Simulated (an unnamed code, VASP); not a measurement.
One calculation of SiCl, two programs

INCAR

```
ALGO     = Normal         # electronic algorithm
EDIFF    = 1E-7           # SCF threshold, eV
EDIFFG   = -0.04          # ionic threshold
ENCUT    = 600            # plane-wave cutoff, eV
GGA      = PE             # functional
IBRION   = 2              # ionic algorithm
ISIF     = 3              # what is computed and relaxed
ISMEAR   = 0              # smearing method
LASPH    = True           # aspherical terms in the spheres
LCHARG   = False          # write CHGCAR
LREAL    = False          # projectors in reciprocal space
LWAVE    = False          # write WAVECAR
NELM     = 60             # most SCF steps
NSW      = 90             # ionic steps
PREC     = Accurate       # precision mode
SIGMA    = 0.1            # smearing width, eV
```

File KPOINTS:

```
k-points
0
Gamma
  4 4 4
```

File POSCAR:

```
SiCl
1.0
    0.0000000000      3.5262110624      3.5262110624
    3.5262110624      0.0000000000      3.5262110624
    3.5262110624      3.5262110624      0.0000000000
Si Cl
2 2
Direct
    0.5000000000      0.5000000000      0.5000000000
    0.7500000000      0.7500000000      0.7500000000
    0.0000000000      0.0000000000      0.0000000000
    0.2500000000      0.2500000000      0.2500000000
```

Input for the unnamed code:

```yaml
crystal:
  lattice:
    - [0.0, 3.5262110624, 3.5262110624]
    - [3.5262110624, 0.0, 3.5262110624]
    - [3.5262110624, 3.5262110624, 0.0]
  atoms:
    - { symbol: Si, position: [0.5, 0.5, 0.5] }
    - { symbol: Si, position: [0.75, 0.75, 0.75] }
    - { symbol: Cl, position: [0.0, 0.0, 0.0] }
    - { symbol: Cl, position: [0.25, 0.25, 0.25] }
basis:
  ecutwfc: 420
kpoints:
  mp_grid: { grid: [4, 4, 4] }
hamiltonian:
  xc: pbe
scf:
  occupations: { method: gaussian, width: 0.1 }
  lower_state_search: "off"
output:
  forces: true
  stress: true
  eigenvalues: true
relax:
  adjacent_minimum: "off"
  f_tol: 0.04
  max_steps: 70
  cell: { stress_tol: 0.4 }
```

Alike in both runs: task relaxation of cell and atoms; functional PBE; k mesh 4 × 4 × 4; occupations gaussian, width 0.1 eV; no spin polarisation.

```csv
,VASP,unnamed code
version,VASP 6.6.1,unnamed code
potentials or method,"VASP PAW PBE potentials, release 64 (Si, Cl), cutoff 600 eV","scalar-relativistic, plane waves, PAW"
valence electrons in the cell,22,22
```

```csv
,VASP,unnamed code,unnamed code less VASP
"gap on the k mesh at the Fermi level, each at its own relaxed structure (eV)",none,none,-
relaxed volume (Å³/atom),18.57,18.43,-0.141
relaxed cell length with the largest relative difference (Å),4.718,4.707,-0.0119
```

A gap of «none» marks a metal or a gap that the smearing closes.

The k mesh is coarse, so the values compare programs but aren't converged. Noted on VASP's run: the volume moved by over 15 %.

How long it took:

- unnamed code: 3.4 s of wall time on 1 thread of an Intel Xeon 6975P-C (Granite Rapids), started by `dft run input.yaml --threads 1 --pin off --max-ram 2560MiB --backend cpu --events-out ev --progress --plain --runs-dir out`.

Each time is that of a single run on a shared host, so it is rough. The unnamed code's time covers its whole relaxation, of 4 steps. The unnamed code was a development build. These times show the scale of the cost.
